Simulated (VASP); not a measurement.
# BaO (Fm-3m) in VASP: single point with LDA

Aim: the single point of BaO with LDA.

All numbers are computed with VASP 6.6.1; they aren't measurements. Logs are shortened: lines on timing, memory, paths and dates and some standing lists are left out, and cuts for length are marked.

## 1. The cell of the first run

The structure is cubic, space group Fm-3m (No. 225). Conventional cell: a = 5.539 Å, b = 5.539 Å, c = 5.539 Å, α = 90.00°, β = 90.00°, γ = 90.00°. Ba (site symmetry m-3m) has 6 O at 2.77 Å within 3.7 Å. O (site symmetry m-3m) has 6 Ba at 2.77 Å within 3.7 Å.

## 2. Single point, LDA

The input, INCAR:

```
PREC = Accurate
ENCUT = 1340
EDIFF = 1E-6
ISMEAR = 0
SIGMA = 0.1
LREAL = F
LASPH = T
NELM = 120
ALGO = Normal
ISIF = 2
LWAVE = F
LCHARG = T
GGA = CA
LELF = T
LVHAR = T
NBANDS = 15
GGA_COMPAT = F
```

The input, KPOINTS:

```
Automatic mesh
0
Gamma
  6 6 6
```

The input, POSCAR:

```
BaO
1.0
    0.0000000000      2.7695000000      2.7695000000
    2.7695000000      0.0000000000      2.7695000000
    2.7695000000      2.7695000000      0.0000000000
Ba O
1 1
Direct
    0.0000000000      0.0000000000      0.0000000000
    0.5000000000      0.5000000000      0.5000000000
```

Potentials or basis: VASP PAW LDA potentials, release 64 (Ba_sv, O_h).

Started as:

```bash
cat potpaw_LDA.64/Ba_sv/POTCAR potpaw_LDA.64/O_h/POTCAR > POTCAR
mpirun -np 1 vasp_std > vasp.out
```

OUTCAR:

```text
PREC = Accurate
   ENCUT = 1340
   EDIFF = 1E-6
   ISMEAR = 0
   LREAL = F
   LASPH = T
   NELM = 120
   ISIF = 2
   GGA = CA

 ion  position               nearest neighbor table
   1  0.000  0.000  0.000-   2 2.77   2 2.77   2 2.77   2 2.77   2 2.77   2 2.77
   2  0.500  0.500  0.500-   1 2.77   1 2.77   1 2.77   1 2.77   1 2.77   1 2.77

  LATTYP: Found a face centered cubic cell.
 ALAT       =     5.5390000000

  Lattice vectors:

 A1 = (   0.0000000000,   2.7695000000,   2.7695000000)
 A2 = (   2.7695000000,   0.0000000000,   2.7695000000)
 A3 = (   2.7695000000,   2.7695000000,   0.0000000000)

Analysis of symmetry for initial positions (statically):
=====================================================================
 Subroutine PRICEL returns:
 Original cell was already a primitive cell.

 Routine SETGRP: Setting up the symmetry group for a
 face centered cubic supercell.

 Subroutine GETGRP returns: Found 48 space group operations
 (whereof 48 operations were pure point group operations)
 out of a pool of 48 trial point group operations.

The static configuration has the point symmetry O_h .

Analysis of symmetry for dynamics (positions and initial velocities):
=====================================================================
 Subroutine PRICEL returns:
 Original cell was already a primitive cell.

 Routine SETGRP: Setting up the symmetry group for a
 face centered cubic supercell.

 Subroutine GETGRP returns: Found 48 space group operations
 (whereof 48 operations were pure point group operations)
 out of a pool of 48 trial point group operations.

The dynamic configuration has the point symmetry O_h .

 Subroutine INISYM returns: Found 48 space group operations
 (whereof 48 operations are pure point group operations),
 and found     1 'primitive' translations

----------------------------------------------------------------------------------------

                                     Primitive cell

  volume of cell :      42.4849

  direct lattice vectors                    reciprocal lattice vectors
     0.000000000  2.769500000  2.769500000    -0.180538003  0.180538003  0.180538003
     2.769500000  0.000000000  2.769500000     0.180538003 -0.180538003  0.180538003
     2.769500000  2.769500000  0.000000000     0.180538003  0.180538003 -0.180538003

  length of vectors
     3.916664461  3.916664461  3.916664461     0.312700994  0.312700994  0.312700994

[... 80 lines left out ...]
   TEBEG  =    0.0;   TEEND  =   0.0 temperature during run
   PSTRESS=    0.0 pullay stress
   NELECT =      16.0000    total number of electrons
   NUPDOWN=      -1.0000    fix difference up-down
   EMIN   =  10.00;   EMAX   =-10.00  energy-range for DOS
   EFERMI =   0.00;   METHOD = LEGACY
   ISMEAR =     0;   SIGMA  =   0.10  broadening in eV -4-tet -1-fermi 0-gaus
   EFERMI_NEDOS =   21; number of points for ismear=-14 and -15
   IALGO  =     38    algorithm
   IMIX   =      4    mixing-type and parameters
     AMIX     =   0.40;   BMIX     =  1.00
     AMIX_MAG =   1.60;   BMIX_MAG =  1.00
  volume/ion in A,a.u.               =      21.24       143.35
  Fermi-wavevector in a.u.,A,eV,Ry     =   1.182234  2.234098 19.016554  1.397677
  Thomas-Fermi vector in A             =   2.318492
   LORBIT       =      0    0 simple, 1 ext, 2 COOP (PROOUT), +10 PAW based schemes
   GGA     = CA    functional components
   LHFCALC =     F    Hartree Fock is set to
   AEXX    =    0.0000 exact exchange contribution
   IVDW    =     0    specifies the selected vdW correction
   LEPSILON=     F    determine dielectric tensor
   LRPA    =     F    only Hartree local field effects (RPA)
 non-spin polarized calculation
 Gauss-broadening in eV      SIGMA  =   0.10
  energy-cutoff  :     1340.00
  volume of cell :       42.48
 maximum number of plane-waves:      4766
   NGX = 23   NGY = 23   NGZ = 23

 number of electron      16.0000000 magnetization

 Free energy of the ion-electron system (eV)
  ---------------------------------------------------
  ext. energy  EPLUGINS =         0.00000000
  ---------------------------------------------------
  free energy    TOTEN  =       -13.10734970 eV

  energy without entropy =      -13.10734970  energy(sigma->0) =      -13.10734970

 E-fermi :   2.2436     XC(G=0): -10.0721

 val. band max:        1.7144499618   @ k =   0.5000   0.5000   0.0000
 cond. band min:       3.5418589855   @ k =   0.5000   0.5000   0.0000
 fundamental gap:      1.8274090237
 Fermi energy:         2.2435555083

 k-point     1 :       0.0000    0.0000    0.0000
  band No.  band energies     occupation
      1     -24.0294      2.00000
      2     -12.9748      2.00000
      3      -8.5424      2.00000
      4      -8.5424      2.00000
      5      -8.5424      2.00000
      6       1.3520      2.00000
      7       1.3520      2.00000
      8       1.3520      2.00000
      9       5.0436      0.00000
     10       6.3204      0.00000
     11       6.3204      0.00000
     12       6.3204      0.00000
     13       8.6350      0.00000
     14       8.6350      0.00000
[... 257 lines left out ...]
      2     -13.3177      2.00000
      3      -9.8730      2.00000
      4      -9.4082      2.00000
      5      -8.7389      2.00000
      6       0.6231      2.00000
      7       1.4635      2.00000
      8       1.5922      2.00000
      9       4.8596      0.00000
     10       7.8040      0.00000
     11       8.3695      0.00000
     12      11.2520      0.00000
     13      11.5462      0.00000
     14      13.5844      0.00000
     15      13.9298      0.00000

------------------------ aborting loop because EDIFF is reached ----------------------------------------

  FORCE on cell =-STRESS in cart. coord.  units (eV):
  Direction    XX          YY          ZZ          XY          YZ          ZX
  --------------------------------------------------------------------------------------
  -------------------------------------------------------------------------------------
  Total       -0.6883636     -0.6883636     -0.6883636     -0.0000000      0.0000000     -0.0000000
  in kB      -25.9593825    -25.9593825    -25.9593825     -0.0000000      0.0000000     -0.0000000
  external PRESSURE =     -25.9593825 kB  Pullay stress =       0.0000000 kB

 VOLUME and BASIS-vectors are now :
 -----------------------------------------------------------------------------
  energy-cutoff  :     1340.00
  volume of cell :       42.48
      direct lattice vectors                 reciprocal lattice vectors
     0.000000000  2.769500000  2.769500000    -0.180538003  0.180538003  0.180538003
     2.769500000  0.000000000  2.769500000     0.180538003 -0.180538003  0.180538003
     2.769500000  2.769500000  0.000000000     0.180538003  0.180538003 -0.180538003

 POSITION                                       TOTAL-FORCE (eV/Angst)
 -----------------------------------------------------------------------------------
      0.00000      0.00000      0.00000        -0.000000      0.000000     -0.000000
      2.76950      2.76950      2.76950         0.000000     -0.000000      0.000000
 -----------------------------------------------------------------------------------
    total drift:                               -0.000000     -0.000000     -0.000000

  FREE ENERGIE OF THE ION-ELECTRON SYSTEM (eV)
  ---------------------------------------------------
  free  energy   TOTEN  =       -13.1073497029 eV

  energy  without entropy=      -13.1073497029  energy(sigma->0) =      -13.10734970
```

stdout:

```text
POSCAR found type information on POSCAR BaO
 POSCAR found :  2 types and       2 ions
 scaLAPACK will be used
 LDA part: xc-table for (Slater(with rela. corr.)+CA(PZ))
 , standard interpolation
 POSCAR, INCAR and KPOINTS ok, starting setup
 FFT: planning ... GRIDC
 FFT: planning ... GRID_SOFT
 FFT: planning ... GRID
 WAVECAR not read
 entering main loop
```

It took 47 s on 1 thread of Intel Xeon Platinum 8259CL at 2.50GHz (Skylake/Cascade Lake), shared host; peak memory 0.28 GiB.

Results:

* Free energy: -13.1073 eV
* Pressure: -2.6 GPa
* Band gap on the k mesh: 1.83 eV

Caveat: spin-orbit coupling is left out, which moves the levels of the heavy elements. A k mesh can miss the band edges.
